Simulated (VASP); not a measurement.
# InGaP2 (R3m) in VASP: further runs

InGaP2 is run at these levels: PBEsol, LDA; tasks: single point.

Everything below comes from runs of VASP 6.6.1. Logs are shortened: lines on timing, memory, paths and dates and some standing lists are left out, and cuts for length are marked.

**1. The cell of the first run**

It takes space group R3m (No. 160, trigonal). Conventional cell: a = 3.679 Å, b = 3.679 Å, c = 20.473 Å, α = 90.00°, β = 90.00°, γ = 120.00°. Within 3.1 Å of In (site symmetry 3m) lie 4 P at 2.34 to 2.64 Å. Within 3.0 Å of Ga (site symmetry 3m) lie 4 P at 2.25 to 2.44 Å. P (site symmetry 3m) has 3 In at 2.34 Å and 1 Ga at 2.44 Å within 3.1 Å. Within 3.0 Å of P (site symmetry 3m) lie 3 Ga at 2.25 Å and 1 In at 2.64 Å.

**2. Single point, PBEsol (strain -0.080 along x and y, +0.040 along z)**

Input file INCAR:

```
SYSTEM = InGaP2
PREC = Accurate
ENCUT = 500
EDIFF = 1E-6
ISMEAR = 0
SIGMA = 0.05
LREAL = .FALSE.
LASPH = .TRUE.
NELM = 120
ALGO = Normal
ISIF = 2
LWAVE = .FALSE.
LCHARG = .FALSE.
GGA = PS
NBANDS = 26
GGA_COMPAT = .FALSE.
```

Input file KPOINTS:

```
Automatic mesh
0
G
  12 12 12
  0 0 0
```

Input file POSCAR:

```
InGaP2
1.0
    1.8395399488      1.0620588845      6.8243434183
   -1.8395399488      1.0620588845      6.8243434183
    0.0000000000     -2.1241177694      6.8243434183
In Ga P
1 1 2
Direct
    0.5007126257      0.5007126257      0.5007126257
    0.0000639492      0.0000639492      0.0000639492
    0.1193631400      0.1193631400      0.1193631400
    0.6298592850      0.6298592850      0.6298592850
```

Potentials or basis: VASP PAW PBE potentials, release 64 (In_d, Ga_d, P).

Started as:

```sh
$ cat potpaw_PBE.64/In_d/POTCAR potpaw_PBE.64/Ga_d/POTCAR potpaw_PBE.64/P/POTCAR > POTCAR
$ mpirun -np 1 vasp_std > vasp.out
```

OUTCAR:

```text
SYSTEM = InGaP2
   PREC = Accurate
   ENCUT = 500
   EDIFF = 1E-6
   ISMEAR = 0
   LREAL = .FALSE.
   LASPH = .TRUE.
   NELM = 120
   ISIF = 2
   GGA = PS

 ion  position               nearest neighbor table
   1  0.501  0.501  0.501-   3 2.34   3 2.34   3 2.34   4 2.64
   2  0.000  0.000  0.000-   4 2.25   4 2.25   4 2.25   3 2.44
   3  0.119  0.119  0.119-   1 2.34   1 2.34   1 2.34   2 2.44
   4  0.630  0.630  0.630-   2 2.25   2 2.25   2 2.25   1 2.64

  LATTYP: Found a trigonal (rhomboedric) cell.
 ALAT       =     7.1472749624
 COS(alpha) =     0.8675147704

  Lattice vectors:

 A1 = (   1.8395399488,   1.0620588845,   6.8243434183)
 A2 = (  -1.8395399488,   1.0620588845,   6.8243434183)
 A3 = (   0.0000000000,  -2.1241177694,   6.8243434183)

Analysis of symmetry for initial positions (statically):
=====================================================================
 Subroutine PRICEL returns:
 Original cell was already a primitive cell.

 Routine SETGRP: Setting up the symmetry group for a
 trigonal (rhombohedral) supercell.

 Subroutine GETGRP returns: Found  6 space group operations
 (whereof  6 operations were pure point group operations)
 out of a pool of 12 trial point group operations.

The static configuration has the point symmetry C_3v.

Analysis of symmetry for dynamics (positions and initial velocities):
=====================================================================
 Subroutine PRICEL returns:
 Original cell was already a primitive cell.

 Routine SETGRP: Setting up the symmetry group for a
 trigonal (rhombohedral) supercell.

 Subroutine GETGRP returns: Found  6 space group operations
 (whereof  6 operations were pure point group operations)
 out of a pool of 12 trial point group operations.

The dynamic configuration has the point symmetry C_3v.

 Subroutine INISYM returns: Found  6 space group operations
 (whereof  6 operations are pure point group operations),
 and found     1 'primitive' translations

----------------------------------------------------------------------------------------

                                     Primitive cell

  volume of cell :      79.9963

  direct lattice vectors                    reciprocal lattice vectors
     1.839539949  1.062058885  6.824343418     0.271807090  0.156927896  0.048844748
    -1.839539949  1.062058885  6.824343418    -0.271807090  0.156927896  0.048844748
     0.000000000 -2.124117769  6.824343418     0.000000000 -0.313855793  0.048844748

  length of vectors
[... 82 lines left out ...]
   LSORBIT =      F    spin-orbit coupling
   LASPH  =      T    aspherical Exc in radial PAW
   ENCUT  =  500.0 eV  36.75 Ry    6.06 a.u.  13.03 13.03 13.03*2*pi/ulx,y,z
   NELM   =    120;   NELMIN=  2; NELMDL= -5     # of ELM steps
   EDIFF  = 0.1E-05   stopping-criterion for ELM
   LREAL  =      F    real-space projection
   EDIFFG = 0.1E-04   stopping-criterion for IOM
   NSW    =      0    number of steps for IOM
   IBRION =     -1    ionic relax: 0-MD 1-quasi-New 2-CG
   NFREE  =      0    steps in history (QN), initial steepest desc. (CG)
   ISIF   =      2    stress and relaxation
   ISYM   =      2    0-nonsym 1-usesym 2-fastsym
   POTIM  = 0.5000    time-step for ionic-motion
   TEBEG  =    0.0;   TEEND  =   0.0 temperature during run
   PSTRESS=    0.0 pullay stress
   NELECT =      36.0000    total number of electrons
   NUPDOWN=      -1.0000    fix difference up-down
   EMIN   =  10.00;   EMAX   =-10.00  energy-range for DOS
   EFERMI =   0.00;   METHOD = LEGACY
   ISMEAR =     0;   SIGMA  =   0.05  broadening in eV -4-tet -1-fermi 0-gaus
   EFERMI_NEDOS =   21; number of points for ismear=-14 and -15
   IALGO  =     38    algorithm
   IMIX   =      4    mixing-type and parameters
     AMIX     =   0.40;   BMIX     =  1.00
     AMIX_MAG =   1.60;   BMIX_MAG =  1.00
  volume/ion in A,a.u.               =      20.00       134.96
  Fermi-wavevector in a.u.,A,eV,Ry     =   1.254543  2.370743 21.413925  1.573879
  Thomas-Fermi vector in A             =   2.388343
   LORBIT       =      0    0 simple, 1 ext, 2 COOP (PROOUT), +10 PAW based schemes
   GGA     = PS    functional components
   LHFCALC =     F    Hartree Fock is set to
   AEXX    =    0.0000 exact exchange contribution
   IVDW    =     0    specifies the selected vdW correction
   LEPSILON=     F    determine dielectric tensor
   LRPA    =     F    only Hartree local field effects (RPA)
 non-spin polarized calculation
 Gauss-broadening in eV      SIGMA  =   0.05
  energy-cutoff  :      500.00
  volume of cell :       80.00
 maximum number of plane-waves:      2059
 NGX is ok and might be reduce to    54
   NGX = 27   NGY = 27   NGZ = 27

 number of electron      36.0000006 magnetization

 Free energy of the ion-electron system (eV)
  ---------------------------------------------------
  ext. energy  EPLUGINS =         0.00000000
  ---------------------------------------------------
  free energy    TOTEN  =       -18.04884524 eV

  energy without entropy =      -18.04884524  energy(sigma->0) =      -18.04884524

 E-fermi :   7.0012     XC(G=0): -10.3078

 val. band max:        6.7822816409   @ k =   0.0000   0.0000   0.0000
 cond. band min:       7.2245120654   @ k =   0.0000   0.0000   0.0000
 fundamental gap:      0.4422304245
 Fermi energy:         7.0012477151

 k-point     1 :       0.0000    0.0000    0.0000
  band No.  band energies     occupation
      1      -8.6619      2.00000
      2      -8.6061      2.00000
      3      -8.6061      2.00000
      4      -8.4791      2.00000
      5      -8.4791      2.00000
      6      -8.2183      2.00000
[... 685 lines left out ...]
     25      13.3946      0.00000
     26      14.7944      0.00000

 [... further k-points ...]
[... 5 lines left out ...]
  --------------------------------------------------------------------------------------
  -------------------------------------------------------------------------------------
  Total       11.1652645     11.1652645     -0.7055341      0.0000000      0.0000000      0.0000000
  in kB      223.6194904    223.6194904    -14.1305360      0.0000000      0.0000000      0.0000000
  external PRESSURE =     144.3694816 kB  Pullay stress =       0.0000000 kB

 VOLUME and BASIS-vectors are now :
 -----------------------------------------------------------------------------
  energy-cutoff  :      500.00
  volume of cell :       80.00
      direct lattice vectors                 reciprocal lattice vectors
     1.839539949  1.062058885  6.824343418     0.271807090  0.156927896  0.048844748
    -1.839539949  1.062058885  6.824343418    -0.271807090  0.156927896  0.048844748
     0.000000000 -2.124117769  6.824343418     0.000000000 -0.313855793  0.048844748

 POSITION                                       TOTAL-FORCE (eV/Angst)
 -----------------------------------------------------------------------------------
      0.00000     -0.00000     10.25110         0.000000     -0.000000      1.805412
      0.00000     -0.00000      0.00131         0.000000     -0.000000      1.052455
      0.00000     -0.00000      2.44373         0.000000      0.000000     -1.824355
      0.00000     -0.00000     12.89513         0.000000      0.000000     -1.033512
 -----------------------------------------------------------------------------------
    total drift:                               -0.000000      0.000000      0.000226

  FREE ENERGIE OF THE ION-ELECTRON SYSTEM (eV)
  ---------------------------------------------------
  free  energy   TOTEN  =       -18.0488452431 eV

  energy  without entropy=      -18.0488452431  energy(sigma->0) =      -18.04884524
```

stdout:

```text
POSCAR found type information on POSCAR InGaP
 POSCAR found :  3 types and       4 ions
 scaLAPACK will be used
 -----------------------------------------------------------------------------
|                                                                             |
|                                                                             |
|     You enforced a specific xc type in the INCAR file but a different       |
|     I HOPE YOU KNOW WHAT YOU ARE DOING!                                     |
|                                                                             |
 -----------------------------------------------------------------------------

 LDA part: xc-table for (Slater+PW92), standard interpolation
 POSCAR, INCAR and KPOINTS ok, starting setup
 FFT: planning ... GRIDC
 FFT: planning ... GRID_SOFT
 FFT: planning ... GRID
 WAVECAR not read
 entering main loop
```

Run time: 13 min. Hardware: 1 thread of Oxide Virtual Turin-like, shared host; peak memory 0.6 GiB.

Results:

* Free energy: -18.0488 eV
* Pressure: 14.4 GPa
* Largest force: 1.824 eV/Å
* Band gap on the k mesh: 0.44 eV

Forces in eV/Å, atoms in the order of the input:
```
In   0.000  0.000  1.805
Ga   0.000  0.000  1.052
P    0.000  0.000 -1.824
P    0.000  0.000 -1.034
```

Levels at points of the mesh, in eV from the valence-band top:
```tsv
k point	band 16	band 17	band 18	band 19	band 20	band 21
(0.00, 0.00, 0.00)	-1.04	0.00	0.00	0.44	2.20	3.47
(0.50, 0.00, 0.00)	-3.82	-2.86	-2.02	1.70	2.69	3.11
(0.50, 0.50, 0.00)	-3.10	-1.98	-1.63	0.51	0.83	1.72
(0.50, 0.50, 0.50)	-1.17	-0.23	-0.23	2.14	3.26	4.13
```

Caveat: the cell differs from its parent crystal (strain -0.080 along x and y, +0.040 along z); the stress differs along the axes, from -1 to 22 GPa; semilocal functionals underestimate gaps, and a narrow one can read as zero; the PAW data sets were made with another functional, which shifts forces and pressure a little; spin-orbit coupling is left out, which moves the levels of the heavy elements.

**3. Single point, LDA**

Input file INCAR:

```
SYSTEM = InGaP2
  ALGO = Normal
  EDIFF = 1E-6
  ENCUT = 500
  GGA = CA
  GGA_COMPAT = .False.
  ISIF = 2
  ISMEAR = 0
  LASPH = .True.
  LCHARG = .False.
  LREAL = .False.
  LWAVE = .False.
  NBANDS = 26
  NELM = 120
  PREC = Accurate
  SIGMA = 0.05
```

Input file KPOINTS:

```
k-points
0
Gamma
  12 12 12
  0 0 0
```

POSCAR is that of step 2.

Potentials or basis: VASP PAW LDA potentials, release 64 (In_d, Ga_d, P).

Started as:

```sh
$ cat potpaw_LDA.64/In_d/POTCAR potpaw_LDA.64/Ga_d/POTCAR potpaw_LDA.64/P/POTCAR > POTCAR
$ mpirun -np 1 vasp_std > vasp.out
```

Wall time 15 min (1 thread of Oxide Virtual Turin-like, shared host); peak memory 0.55 GiB.

It converged, with:

```yaml
Free_energy: -19.2312 eV
Pressure: 12.1 GPa
Largest_force: 1.702 eV/Å
Band_gap_on_the_k_mesh: 0.37 eV
```

Forces in eV/Å, atoms in the order of the input:
```
In   0.000  0.000  1.677
Ga   0.000  0.000  1.002
P    0.000  0.000 -1.702
P    0.000  0.000 -0.976
```

Stress tensor (GPa, compression positive):
```
19.87  0.00  0.00
 0.00 19.87  0.00
 0.00  0.00 -3.57
```

Levels at points of the mesh, in eV from the valence-band top:
```tsv
k point	band 16	band 17	band 18	band 19	band 20	band 21
(0.00, 0.00, 0.00)	-1.03	0.00	0.00	0.37	2.14	3.42
(0.50, 0.00, 0.00)	-3.82	-2.86	-2.02	1.67	2.68	3.08
(0.50, 0.50, 0.00)	-3.10	-1.97	-1.63	0.49	0.77	1.70
(0.50, 0.50, 0.50)	-1.17	-0.23	-0.23	2.07	3.20	4.10
```

Caveat: the stress differs along the axes, from -4 to 20 GPa; semilocal functionals underestimate gaps, and a narrow one can read as zero; spin-orbit coupling is left out, which moves the levels of the heavy elements; forces of over 1 eV/Å act on the atoms, so gaps and moduli don't describe the material at rest. A k mesh can miss the band edges.
